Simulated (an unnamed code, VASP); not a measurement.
# Y in VASP and in the unnamed code

File POSCAR:

```
Y
1.0
    5.5293271507      0.0000000000      0.0000000000
   -2.7646635753      4.7885377783      0.0000000000
    0.0000000000      0.0000000000      3.4490807497
Y
3
Direct
    0.0000000000      0.0000000000      0.0000000000
    0.3333333333      0.6666666667      0.5000000000
    0.6666666667      0.3333333333      0.5000000000
```

File INCAR.step1:

```
SYSTEM = Y
PREC = Accurate
ENCUT = 550
ISMEAR = -1
SIGMA = 0.1
LREAL = .False.
LASPH = .True.
NELM = 120
NBANDS = 24
GGA = PE
ALGO = Normal
EDIFF = 1E-5
LWAVE = .True.
LCHARG = .False.
GGA_COMPAT = .False.
```

The input INCAR.step2:

```
SYSTEM = Y
PREC = Accurate
ENCUT = 550
EDIFF = 1E-6
ISMEAR = -1
SIGMA = 0.1
LREAL = .False.
LASPH = .True.
NELM = 120
ALGO = Normal
ISIF = 2
LWAVE = .False.
LCHARG = .False.
METAGGA = R2SCAN
LMIXTAU = .True.
NBANDS = 24
ISTART = 1
GGA_COMPAT = .False.
```

KPOINTS

```
Automatic mesh
0
Gamma
  7 7 10
  0 0 0
```

Input for the unnamed code:

```yaml
crystal:
  lattice:
    - [5.5293271507, 0.0, 0.0]
    - [-2.7646635753, 4.7885377783, 0.0]
    - [0.0, 0.0, 3.4490807497]
  atoms:
    - { symbol: "Y", position: [0.0, 0.0, 0.0] }
    - { symbol: "Y", position: [0.3333333333, 0.6666666667, 0.5] }
    - { symbol: "Y", position: [0.6666666667, 0.3333333333, 0.5] }
hamiltonian:
  xc: r2scan
  pseudopotentials:
    kind: paw
    paw:
      "Y": "pseudopotentials/Y.paw"
basis:
  ecutwfc: 500
  fft_grid_basis: typed
kpoints:
  mp_grid: { grid: [7, 7, 10], shift: [0, 0, 0] }
magnetization:
  spin_polarized: false
scf:
  occupations: { method: fermi_dirac, width: 0.1 }
  lower_state_search: "off"
output:
  stress: true
```

Alike in both runs: task single point; functional r2SCAN; k mesh 7 × 7 × 10; occupations fermi-dirac, width 0.1 eV; no spin polarisation.

|  | VASP | unnamed code |
| --- | --- | --- |
| version | VASP 6.6.1 | unnamed code |
| potentials or method | VASP PAW PBE potentials, release 64 (Y_sv) | plane waves (500 eV) with PAW, scalar-relativistic |
| plane-wave cutoff (eV) | 550 | 500 |
| valence electrons in the cell | 33 | 33 |

```tsv
	VASP	unnamed code	unnamed code less VASP
pressure (GPa)	3.8	3.7	-0.07
traceless stress, the component that is largest in VASP (GPa)	-0.18	-0.20	-0.017
```

VASP's potentials were made for PBE, not for r2SCAN.

How long it took:

|  | VASP | unnamed code |
| --- | --- | --- |
| wall time | not given | 19 s |
| run on | 1 core | 1 thread |
| processor | virtual AMD Turin | Intel Xeon Platinum 8259CL (Skylake/Cascade Lake) |
| launch command | `mpirun -np 1 vasp_std > vasp.out` | `dft run input.yaml --threads 1 --pin off --max-ram 3584MiB --backend cpu --events-out ev --progress --plain --runs-dir out` |

Each time is that of a single run on a host shared with other jobs, which can slow it. A run may also have computed things that aren't shown. The unnamed code was a development build. These times show the scale of the cost.
